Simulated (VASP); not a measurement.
# LuAl3N4 (I422) in VASP: single point with PBE

Aim: the single point of LuAl3N4 with PBE.

Program: VASP 6.6.1. These are calculated values, not measurements. Logs are shortened: lines on timing, memory, paths and dates and some standing lists are left out, and cuts for length are marked.

## Step 1: The cell of the first run

Symmetry: I422, No. 97, tetragonal system. The conventional cell has a = 5.653 Å, b = 5.653 Å, c = 5.285 Å, α = 90.00°, β = 90.00°, γ = 90.00°. Within 3.3 Å of Lu (site symmetry 422) lie 8 N at 2.47 Å and 6 Al at 2.64 to 2.83 Å. Within 2.7 Å of Al (site symmetry 222) lie 4 N at 1.93 Å and 2 Al at 2.64 Å. Within 3.3 Å of Al (site symmetry 422) lie 8 N at 2.47 Å and 2 Lu at 2.64 Å and 4 Al at 2.83 Å. Within 2.6 Å of N (site symmetry 2) lie 4 Al at 1.93 to 2.47 Å and 2 Lu at 2.47 Å.

The cell was generated, and may not be a known phase.

## Step 2: Single point, PBE

INCAR

```
SYSTEM = LuAl3N4
PREC = Accurate ; ENCUT = 600
EDIFF = 1E-6 ; ISMEAR = 0
SIGMA = 0.15 ; LREAL = .FALSE.
LASPH = .TRUE. ; NELM = 120
ALGO = Normal ; ISIF = 2
LWAVE = .FALSE. ; LCHARG = .FALSE.
GGA = PE ; NBANDS = 37
GGA_COMPAT = .FALSE.
```

KPOINTS

```
regular mesh
0
G
  3 3 3
  0 0 0
```

POSCAR

```
LuAl3N4
1.0
   -2.8266518384      2.8266518384      2.6425495525
    2.8266518384     -2.8266518384      2.6425495525
    2.8266518384      2.8266518384     -2.6425495525
Lu Al N
1 3 4
Direct
    0.0000000000      0.0000000000      0.0000000000
    0.5000000000      0.0000000000      0.5000000000
    0.0000000000      0.5000000000      0.5000000000
    0.5000000000      0.5000000000      0.0000000000
    0.9254346017      0.4254346017      0.8508692034
    0.5745653983      0.0745653983      0.1491307966
    0.0745653983      0.9254346017      0.5000000000
    0.4254346017      0.5745653983      0.5000000000
```

Potentials or basis: VASP PAW PBE potentials, release 64 (Lu, Al, N).

Command:

```console
$ cat potpaw_PBE.64/Lu/POTCAR potpaw_PBE.64/Al/POTCAR potpaw_PBE.64/N/POTCAR > POTCAR
$ mpirun -np 1 vasp_std > vasp.out
```

OUTCAR:

```text
SYSTEM = LuAl3N4
   PREC = Accurate
   ENCUT = 600
   EDIFF = 1E-6
   ISMEAR = 0
   LREAL = .FALSE.
   LASPH = .TRUE.
   NELM = 120
   ISIF = 2
   GGA = PE

 ion  position               nearest neighbor table
   1  0.000  0.000  0.000-   5 2.47   6 2.47   8 2.47   7 2.47   7 2.47   8 2.47   5 2.47   6 2.47
                             4 2.64   4 2.64   3 2.83   2 2.83   2 2.83   3 2.83
   2  0.500  0.000  0.500-   7 1.93   8 1.93   5 1.93   6 1.93   3 2.64   3 2.64   4 2.83   4 2.83
                             1 2.83   1 2.83
   3  0.000  0.500  0.500-   7 1.93   8 1.93   6 1.93   5 1.93   2 2.64   2 2.64   4 2.83   1 2.83
                             4 2.83   1 2.83
   4  0.500  0.500  0.000-   5 2.47   6 2.47   7 2.47   8 2.47   8 2.47   7 2.47   6 2.47   5 2.47
                             1 2.64   1 2.64   2 2.83   3 2.83   3 2.83   2 2.83
   5  0.925  0.425  0.851-   2 1.93   3 1.93   1 2.47   4 2.47   4 2.47   1 2.47
   6  0.575  0.075  0.149-   3 1.93   2 1.93   1 2.47   4 2.47   4 2.47   1 2.47
   7  0.075  0.925  0.500-   2 1.93   3 1.93   4 2.47   1 2.47   1 2.47   4 2.47
   8  0.425  0.575  0.500-   2 1.93   3 1.93   1 2.47   4 2.47   4 2.47   1 2.47

  LATTYP: Found a body centered tetragonal cell.
 ALAT       =     5.6533036768
 C/A-ratio  =     0.9348691327

  Lattice vectors:

 A1 = (  -2.8266518384,   2.8266518384,   2.6425495525)
 A2 = (   2.8266518384,  -2.8266518384,   2.6425495525)
 A3 = (   2.8266518384,   2.8266518384,  -2.6425495525)

Analysis of symmetry for initial positions (statically):
=====================================================================
 Subroutine PRICEL returns:
 Original cell was already a primitive cell.

 Routine SETGRP: Setting up the symmetry group for a
 body centered tetragonal supercell.

 Subroutine GETGRP returns: Found  8 space group operations
 (whereof  8 operations were pure point group operations)
 out of a pool of 16 trial point group operations.

The static configuration has the point symmetry D_4 .

Analysis of symmetry for dynamics (positions and initial velocities):
=====================================================================
 Subroutine PRICEL returns:
 Original cell was already a primitive cell.

 Routine SETGRP: Setting up the symmetry group for a
 body centered tetragonal supercell.

 Subroutine GETGRP returns: Found  8 space group operations
 (whereof  8 operations were pure point group operations)
 out of a pool of 16 trial point group operations.

The dynamic configuration has the point symmetry D_4 .

 Subroutine INISYM returns: Found  8 space group operations
 (whereof  8 operations are pure point group operations),
 and found     1 'primitive' translations

----------------------------------------------------------------------------------------

                                     Primitive cell

  volume of cell :      84.4555

  direct lattice vectors                    reciprocal lattice vectors
    -2.826651838  2.826651838  2.642549552     0.000000000  0.176887720  0.189211211
     2.826651838 -2.826651838  2.642549552     0.176887720  0.000000000  0.189211211
     2.826651838  2.826651838 -2.642549552     0.176887720  0.176887720  0.000000000

  length of vectors
     4.791971345  4.791971345  4.791971345     0.259017659  0.259017659  0.250157013

  position of ions in fractional coordinates (direct lattice)
     0.000000000  0.000000000  0.000000000
     0.500000000  0.000000000  0.500000000
     0.000000000  0.500000000  0.500000000
     0.500000000  0.500000000  0.000000000
     0.925434602  0.425434602  0.850869203
     0.574565398  0.074565398  0.149130797
     0.074565398  0.925434602  0.500000000
     0.425434602  0.574565398  0.500000000

  ion indices of the primitive-cell ions
   primitive index   ion index
                 1           1
                 2           2
                 3           3
                 4           4
                 5           5
                 6           6
                 7           7
                 8           8

----------------------------------------------------------------------------------------

 KPOINTS: regular mesh

Automatic generation of k-mesh.
 Grid dimensions read from file:
 generate k-points for:    3    3    3

 Generating k-lattice:

  Cartesian coordinates                     Fractional coordinates (reciprocal lattice)
     0.000000000  0.058962573  0.063070404     0.333333333  0.000000000  0.000000000
     0.058962573  0.000000000  0.063070404     0.000000000  0.333333333  0.000000000
     0.058962573  0.058962573  0.000000000     0.000000000  0.000000000  0.333333333

  Length of vectors
     0.086339220  0.086339220  0.083385671

  Shift w.r.t. Gamma in fractional coordinates (k-lattice)
     0.000000000  0.000000000  0.000000000

 Subroutine IBZKPT returns following result:
 ===========================================

 Found      6 irreducible k-points:

 Following reciprocal coordinates:
            Coordinates               Weight
  0.000000  0.000000  0.000000      1.000000
  0.333333 -0.000000  0.000000      8.000000
  0.333333  0.333333  0.000000      8.000000
 -0.333333  0.333333  0.000000      4.000000
 -0.333333  0.333333  0.333333      4.000000
 -0.333333 -0.333333  0.333333      2.000000
   k-points           NKPTS =      6   k-points in BZ     NKDIM =      6   number of bands    NBANDS=     37
   number of dos      NEDOS =    301   number of ions     NIONS =      8
   total plane-waves  NPLWV =  64000
   dimension x,y,z NGX =    40 NGY =   40 NGZ =   40
   dimension x,y,z NGXF=    80 NGYF=   80 NGZF=   80
   ions per type =               1   3   4
   NGX,Y,Z   is equivalent  to a cutoff of  13.88, 13.88, 13.88 a.u.
   NGXF,Y,Z  is equivalent  to a cutoff of  27.75, 27.75, 27.75 a.u.
 SYSTEM =  LuAl3N4
   PREC   = accura    normal or accurate (medium, high low for compatibility)
   ISTART =      0    job   : 0-new  1-cont  2-samecut
   ICHARG =      2    charge: 1-file 2-atom 10-const
   ISPIN  =      1    spin polarized calculation?
   LNONCOLLINEAR =      F non collinear calculations
   LSORBIT =      F    spin-orbit coupling
   LASPH  =      T    aspherical Exc in radial PAW
   ENCUT  =  600.0 eV  44.10 Ry    6.64 a.u.   9.57  9.57  9.57*2*pi/ulx,y,z
   NELM   =    120;   NELMIN=  2; NELMDL= -5     # of ELM steps
   EDIFF  = 0.1E-05   stopping-criterion for ELM
   LREAL  =      F    real-space projection
   EDIFFG = 0.1E-04   stopping-criterion for IOM
   NSW    =      0    number of steps for IOM
   IBRION =     -1    ionic relax: 0-MD 1-quasi-New 2-CG
   NFREE  =      0    steps in history (QN), initial steepest desc. (CG)
   ISIF   =      2    stress and relaxation
   ISYM   =      2    0-nonsym 1-usesym 2-fastsym
   POTIM  = 0.5000    time-step for ionic-motion
   TEBEG  =    0.0;   TEEND  =   0.0 temperature during run
   PSTRESS=    0.0 pullay stress
   NELECT =      54.0000    total number of electrons
   NUPDOWN=      -1.0000    fix difference up-down
   EMIN   =  10.00;   EMAX   =-10.00  energy-range for DOS
   EFERMI =   0.00;   METHOD = LEGACY
   ISMEAR =     0;   SIGMA  =   0.15  broadening in eV -4-tet -1-fermi 0-gaus
   EFERMI_NEDOS =   21; number of points for ismear=-14 and -15
   IALGO  =     38    algorithm
   IMIX   =      4    mixing-type and parameters
     AMIX     =   0.40;   BMIX     =  1.00
     AMIX_MAG =   1.60;   BMIX_MAG =  1.00
  volume/ion in A,a.u.               =      10.56        71.24
  Fermi-wavevector in a.u.,A,eV,Ry     =   1.410361  2.665195 27.063579  1.989117
  Thomas-Fermi vector in A             =   2.532322
   LORBIT       =      0    0 simple, 1 ext, 2 COOP (PROOUT), +10 PAW based schemes
   GGA     = PE    functional components
   LHFCALC =     F    Hartree Fock is set to
   AEXX    =    0.0000 exact exchange contribution
   IVDW    =     0    specifies the selected vdW correction
   LEPSILON=     F    determine dielectric tensor
   LRPA    =     F    only Hartree local field effects (RPA)
 non-spin polarized calculation
 Gauss-broadening in eV      SIGMA  =   0.15
  energy-cutoff  :      600.00
  volume of cell :       84.46
 maximum number of plane-waves:      2859
 NGX is ok and might be reduce to    40

 number of electron      54.0000006 magnetization

 Free energy of the ion-electron system (eV)
  ---------------------------------------------------
  ext. energy  EPLUGINS =         0.00000000
  ---------------------------------------------------
  free energy    TOTEN  =       -53.59920100 eV

  energy without entropy =      -53.58801017  energy(sigma->0) =      -53.59360558

 E-fermi :   6.9576     XC(G=0): -11.9022

 val. band max:        6.8768045350   @ k =  -0.3333   0.3333   0.0000
 cond. band min:       7.6548603808   @ k =  -0.3333   0.3333   0.0000
 fundamental gap:      0.7780558459
 Fermi energy:         6.9576447480

 k-point     1 :       0.0000    0.0000    0.0000
  band No.  band energies     occupation
      1     -48.0442      2.00000
      2     -19.0189      2.00000
      3     -18.7922      2.00000
      4     -18.7922      2.00000
      5      -9.0499      2.00000
      6      -6.3966      2.00000
[... 29 lines left out ...]
     36      14.8227      0.00000
     37      14.8467      0.00000

 k-point     2 :       0.3333   -0.0000    0.0000
  band No.  band energies     occupation
      1     -48.0440      2.00000
      2     -19.0400      2.00000
      3     -18.8103      2.00000
      4     -18.8044      2.00000
      5      -8.2746      2.00000
      6      -6.8443      2.00000
[... 29 lines left out ...]
     36      14.8877      0.00000
     37      15.2502      0.00000

 k-point     3 :       0.3333    0.3333    0.0000
  band No.  band energies     occupation
      1     -48.0439      2.00000
      2     -19.0451      2.00000
      3     -18.8267      2.00000
      4     -18.8068      2.00000
      5      -7.4242      2.00000
      6      -7.1945      2.00000
[... 29 lines left out ...]
     36      14.8770      0.00000
     37      15.4124      0.00000

 k-point     4 :      -0.3333    0.3333    0.0000
  band No.  band energies     occupation
      1     -48.0440      2.00000
      2     -19.0307      2.00000
      3     -18.8298      2.00000
      4     -18.7913      2.00000
      5      -8.3028      2.00000
      6      -6.6930      2.00000
[... 29 lines left out ...]
     36      14.5098      0.00000
     37      15.4496      0.00000

 k-point     5 :      -0.3333    0.3333    0.3333
  band No.  band energies     occupation
      1     -48.0439      2.00000
      2     -19.0434      2.00000
      3     -18.8250      2.00000
      4     -18.8203      2.00000
      5      -7.7044      2.00000
      6      -6.7734      2.00000
[... 29 lines left out ...]
     36      14.6839      0.00000
     37      14.7300      0.00000

 k-point     6 :      -0.3333   -0.3333    0.3333
  band No.  band energies     occupation
      1     -48.0438      2.00000
      2     -19.0515      2.00000
      3     -18.8252      2.00000
      4     -18.8149      2.00000
      5      -7.5528      2.00000
      6      -6.8162      2.00000
[... 29 lines left out ...]
     36      14.1756      0.00000
     37      14.7709      0.00000

------------------------ aborting loop because EDIFF is reached ----------------------------------------

  FORCE on cell =-STRESS in cart. coord.  units (eV):
  Direction    XX          YY          ZZ          XY          YZ          ZX
  --------------------------------------------------------------------------------------
  -------------------------------------------------------------------------------------
  Total       -0.2361697     -0.2361697     -0.3661673      0.0000000     -0.0000000      0.0000000
  in kB       -4.4802996     -4.4802996     -6.9464409      0.0000000     -0.0000000      0.0000000
  external PRESSURE =      -5.3023467 kB  Pullay stress =       0.0000000 kB

 VOLUME and BASIS-vectors are now :
 -----------------------------------------------------------------------------
  energy-cutoff  :      600.00
  volume of cell :       84.46
      direct lattice vectors                 reciprocal lattice vectors
    -2.826651838  2.826651838  2.642549552     0.000000000  0.176887720  0.189211211
     2.826651838 -2.826651838  2.642549552     0.176887720  0.000000000  0.189211211
     2.826651838  2.826651838 -2.642549552     0.176887720  0.176887720  0.000000000

 POSITION                                       TOTAL-FORCE (eV/Angst)
 -----------------------------------------------------------------------------------
      0.00000      0.00000      0.00000        -0.000000      0.000000      0.000000
      0.00000      2.82665      0.00000         0.000000      0.000000      0.000000
      2.82665      0.00000      0.00000        -0.000000      0.000000      0.000000
      0.00000      0.00000      2.64255         0.000000      0.000000      0.000000
      0.99179      3.81844      1.32127        -0.022344     -0.022344      0.000000
     -0.99179      1.83487      1.32127         0.022344      0.022344     -0.000000
      3.81844     -0.99179      1.32127        -0.022344      0.022344      0.000000
      1.83487      0.99179      1.32127         0.022344     -0.022344      0.000000
 -----------------------------------------------------------------------------------
    total drift:                                0.000000     -0.000000      0.000000

  FREE ENERGIE OF THE ION-ELECTRON SYSTEM (eV)
  ---------------------------------------------------
  free  energy   TOTEN  =       -53.5992009953 eV

  energy  without entropy=      -53.5880101720  energy(sigma->0) =      -53.59360558
```

Run time: 38 s. Hardware: 1 thread of Intel Xeon 8481C, shared host; peak memory 0.26 GiB.

What came out:

| Item | Value |
| --- | --- |
| Free energy | -53.5992 eV |
| Pressure | -0.5 GPa |
| Largest force | 0.032 eV/Å |
| Band gap on the k mesh | zero (bands 27 and 28 overlap by 0.09 eV) |

Forces in eV/Å, atoms in the order of the input:
```
Lu   0.000  0.000  0.000
Al   0.000  0.000  0.000
Al   0.000  0.000  0.000
Al   0.000  0.000  0.000
N   -0.022 -0.022  0.000
N    0.022  0.022  0.000
N   -0.022  0.022  0.000
N    0.022 -0.022  0.000
```

Caveat: the k points lie up to 0.54 Å⁻¹ apart; semilocal functionals underestimate gaps, and a narrow one can read as zero; spin-orbit coupling is left out, which moves the levels of the heavy elements.

The gap in the log of VASP goes by the Fermi energy; the results here count the filled bands.